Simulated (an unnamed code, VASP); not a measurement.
**Two plane-wave programs on MnBr3**

```xyz
8
Lattice="5.2445 0.0000 5.2445 0.0000 5.2445 5.2445 0.0000 0.0000 10.4890" Properties=species:S:1:pos:R:3 pbc="T T T"
Mn    0.0000    0.0000    0.0000
Mn    0.0000    0.0000    5.2445
Br    2.6223    0.0000   10.4890
Br    0.0000    0.0000    2.6223
Br    0.0000    2.6223   10.4890
Br    2.6223    0.0000    5.2445
Br    0.0000    0.0000    7.8668
Br    0.0000    2.6223    5.2445
```

Alike in both runs: task single point; functional PBEsol; k mesh 4 × 4 × 4; occupations gaussian, width 0.05 eV; collinear spin; Hubbard terms Mn d U = 7.0 eV.

```csv
,VASP,unnamed code
version,VASP 6.6.1,unnamed code
potentials or method,"VASP PAW PBE potentials, release 64 (Mn_pv, Br)","scalar-relativistic, plane waves, PAW"
plane-wave cutoff (eV),520,420
valence electrons in the cell,68,72
```

|  | VASP | unnamed code | unnamed code less VASP |
| --- | --- | --- | --- |
| gap on the k mesh at the Fermi level (eV) | none | none | - |
| pressure (GPa) | -0.3 | 0.1 | +0.38 |
| net moment per atom (μB) | 1.22 | 1.22 | -0.003 |
| size of the moment on the site where the two differ most (μB) | 4.62 | 4.53 | -0.094 |

VASP's potentials were made for PBE, not for PBEsol. Site moments also hang on the region over which each program counts them. The programs project onto different local orbitals, so the same U acts differently, and such runs can settle in different states. A gap of «none» marks a metal or a gap that the smearing closes. VASP's potentials hold 68 valence electrons a cell and the unnamed code's 72, so a difference there can come from the potentials and not from the codes. The unnamed code's warnings: filled band counts differ across k points.

Run times:

- unnamed code: 13 s of wall time on 4 threads of an Arm Neoverse N1, started by `dft run input.yaml --threads 4 --pin off --max-ram 6144MiB --backend cpu --events-out ev --progress --plain --runs-dir out`.

Each time is that of a single run on a shared host, so it is rough. A time includes anything else that the run computed. The unnamed code was a development build. These times show the scale of the cost.
